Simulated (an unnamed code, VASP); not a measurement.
## Y2AlN3: VASP beside the unnamed code

```
Y Al N
1.0
     5.82035    0.00000    0.00000
    -2.91017    5.04057    0.00000
     0.00000    0.00000    3.93580
Y Al N
2 1 3
Direct
  0.33333 0.66667 0.11875
  0.66667 0.33333 0.88125
  0.00000 0.00000 0.50000
  0.33928 0.00000 0.50000
  0.00000 0.33928 0.50000
  0.66072 0.66072 0.50000
```

Alike in both runs: task single point; functional PBE; k mesh 3 × 3 × 4; occupations gaussian, width 0.1 eV; no spin polarisation.

|  | VASP | unnamed code |
| --- | --- | --- |
| version | VASP 6.6.1 | unnamed code |
| potentials or method | VASP PAW PBE potentials, release 64 (Y_sv, Al, N) | scalar-relativistic, plane waves, PAW |
| plane-wave cutoff (eV) | 520 | 420 |
| valence electrons in the cell | 40 | 40 |

```tsv
	VASP	unnamed code	unnamed code less VASP
gap on the k mesh at the Fermi level (eV)	0.14	0.14	+0.006
least direct gap on the mesh (eV)	0.29	0.29	+0.008
pressure (GPa)	-19.2	-19.1	+0.05
traceless stress, the component that is largest in VASP (GPa)	-13.52	-13.55	-0.030
rms of the force components (eV/Å)	0.914	0.914	+0.0002
```

Atom by atom the forces differ by 0.003 eV/Å (rms over components). The functional is the same, so the differences come from potentials, cutoffs and numerics.

Run times:

|  | VASP | unnamed code |
| --- | --- | --- |
| wall time | not given | 3.5 s |
| run on | 1 core | 1 thread |
| processor | Intel Xeon 8259CL | Intel Xeon Platinum 8488C (Sapphire Rapids) |
| launch command | `mpirun -np 1 vasp_std > vasp.out` | `dft run input.yaml --threads 1 --pin off --max-ram 2560MiB --backend cpu --events-out ev --progress --plain --runs-dir out` |

Each time is that of a single run on a host shared with other jobs, which can slow it. A time includes anything else that the run computed. The unnamed code was a development build. These times show the scale of the cost.
